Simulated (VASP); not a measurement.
Crystal: Pd.

```xyz
2
Lattice="2.7500 0.0000 0.0000 -1.3750 2.3816 0.0000 0.0000 0.0000 4.4908" Properties=species:S:1:pos:R:3 pbc="T T T"
Pd    0.0000    1.5877    1.1227
Pd    1.3750    0.7939    3.3681
```

This isn't the form of Pd at room conditions, which is fcc.

```yaml
Program: VASP 6.6.1
Task: relaxation of cell and atoms
Functional: PBEsol
Potentials_or_basis: VASP PAW PBE potentials, release 64 (Pd)
Cutoff: 500 eV
k_mesh: 10 × 10 × 6
Occupations: fermi-dirac, width 0.05 eV
Spin: no spin polarisation
```

At the start: pressure -1.2 GPa; volume 14.71 Å³/atom.

Where does the relaxation end?

Over 6 steps the energy falls by 4.4 meV/atom and the volume is 14.62 Å³/atom (-0.6 %); space group P6_3/mmc (No. 194, to 0.1 Å) before and after.

The path:
```tsv
step	energy change (eV)	largest force (eV/Å)	pressure (GPa)	volume (Å³)
1	0.0000	0.0000	-1.22	29.41
2	-0.0060	0.0000	2.02	28.93
3	-0.0061	0.0000	1.60	28.99
4	-0.0080	0.0000	-0.44	29.30
5	-0.0087	0.0000	0.20	29.19
6	-0.0087	0.0000	-0.16	29.25
```

Final structure:
```
Pd
1.0
     2.71947    0.00000    0.00000
    -1.35973    2.35513    0.00000
     0.00000    0.00000    4.56625
Pd
2
Direct
  0.33333 0.66667 0.25000
  0.66667 0.33333 0.75000
```

Caveat: the PAW data sets were made with another functional, which shifts forces and pressure a little.

The PBEsol cell relaxation behind this (2 atoms in its input) took 76 s of wall time on one MPI rank of Intel Xeon 8481C. Command: `mpirun -np 1 vasp_std > vasp.out`. The host was shared with other jobs, which can slow a run.
